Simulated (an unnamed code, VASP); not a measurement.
One calculation of VMo3S8, two programs

File INCAR:

```
ALGO     = Normal         # electronic algorithm
EDIFF    = 1E-6           # SCF threshold, eV
ENCUT    = 520            # plane-wave cutoff, eV
GGA      = PE             # functional
ISIF     = 2              # what is computed and relaxed
ISMEAR   = 0              # smearing method
ISPIN    = 2              # spin polarisation
LASPH    = True           # aspherical terms in the spheres
LCHARG   = True           # write CHGCAR
LELF     = True           # ELF
LMAXMIX  = 4              # l up to which the mixer works
LORBIT   = 11             # projections on sites
LREAL    = False          # projectors in reciprocal space
LVHAR    = True         
LWAVE    = False          # write WAVECAR
MAGMOM   = 2 1 1 1 0 0 0 0 0 0 0 0 # initial moments
NBANDS   = 68             # bands
NELM     = 150            # most SCF steps
PREC     = Accurate       # precision mode
SIGMA    = 0.1            # smearing width, eV
```

Contents of KPOINTS:

```
k-points
0
Gamma
  3 3 3
```

File POSCAR:

```
VMo3S8
1.0
    3.1527871500      1.8202625100      7.4550904300
   -3.1527871500      1.8202625100      7.4550904300
    0.0000000000     -3.6405250200      7.4550904300
V Mo S
1 3 8
Direct
    0.5000000000      0.5000000000      0.5000000000
    0.5000000000      0.0000000000      0.0000000000
    0.0000000000      0.5000000000      0.0000000000
    0.0000000000      0.0000000000      0.5000000000
    0.6012399800      0.1012399800      0.6012399800
    0.6012399800      0.6012399800      0.1012399800
    0.1012399800      0.6012399800      0.6012399800
    0.1012399800      0.1012399800      0.1012399800
    0.3987600200      0.8987600200      0.3987600200
    0.3987600200      0.3987600200      0.8987600200
    0.8987600200      0.3987600200      0.3987600200
    0.8987600200      0.8987600200      0.8987600200
```

Input for the unnamed code:

```yaml
crystal:
  lattice:
    - [3.15278715, 1.82026251, 7.45509043]
    - [-3.15278715, 1.82026251, 7.45509043]
    - [0.0, -3.64052502, 7.45509043]
  atoms:
    - { symbol: V, position: [0.5, 0.5, 0.5], spin: 2.0 }
    - { symbol: Mo, position: [0.5, 0.0, 0.0], spin: 1.0 }
    - { symbol: Mo, position: [0.0, 0.5, 0.0], spin: 1.0 }
    - { symbol: Mo, position: [0.0, 0.0, 0.5], spin: 1.0 }
    - { symbol: S, position: [0.60123998, 0.10123998, 0.60123998] }
    - { symbol: S, position: [0.60123998, 0.60123998, 0.10123998] }
    - { symbol: S, position: [0.10123998, 0.60123998, 0.60123998] }
    - { symbol: S, position: [0.10123998, 0.10123998, 0.10123998] }
    - { symbol: S, position: [0.39876002, 0.89876002, 0.39876002] }
    - { symbol: S, position: [0.39876002, 0.39876002, 0.89876002] }
    - { symbol: S, position: [0.89876002, 0.39876002, 0.39876002] }
    - { symbol: S, position: [0.89876002, 0.89876002, 0.89876002] }
basis:
  ecutwfc: 420
kpoints:
  mp_grid: { grid: [3, 3, 3] }
hamiltonian:
  xc: pbe
scf:
  occupations: { method: gaussian, width: 0.1 }
  lower_state_search: "off"
output:
  forces: true
  stress: true
  eigenvalues: true
  populations: true
magnetization:
  spin_polarized: true
```

Alike in both runs: task single point; functional PBE; k mesh 3 × 3 × 3; occupations gaussian, width 0.1 eV; collinear spin.

|  | VASP | unnamed code |
| --- | --- | --- |
| version | VASP 6.6.1 | unnamed code |
| potentials or method | VASP PAW PBE potentials, release 64 (V_sv, Mo_sv, S) | scalar-relativistic, plane waves, PAW |
| plane-wave cutoff (eV) | 520 | 420 |
| valence electrons in the cell | 103 | 103 |

|  | VASP | unnamed code | unnamed code less VASP |
| --- | --- | --- | --- |
| gap on the k mesh at the Fermi level (eV) | none | none | - |
| pressure (GPa) | 10.7 | 10.8 | +0.10 |
| traceless stress, the component that is largest in VASP (GPa) | 3.29 | 3.29 | +0.003 |
| rms of the force components (eV/Å) | 0.987 | 0.993 | +0.0066 |
| net moment per atom (μB) | 0.00 | 0.00 | 0.000 |

Atom by atom the forces differ by 0.007 eV/Å (rms over components). A gap of «none» marks a metal or a gap that the smearing closes. With one functional, cell and mesh, what is left measures potentials, basis and numerics. The unnamed code's warnings: seeded moment not kept.

The k mesh is coarse, so the values compare programs but aren't converged.

Time and hardware:

- unnamed code: 52 s of wall time on 4 threads of an Intel Xeon at 2.5 GHz (Skylake/Cascade Lake), started by `dft run input.yaml --threads 4 --pin off --max-ram 8192MiB --backend cpu --events-out ev --progress --plain --runs-dir out`.

Each time is that of a single run on a host shared with other jobs, which can slow it. A run may also have computed things that aren't shown. The unnamed code was a development build.
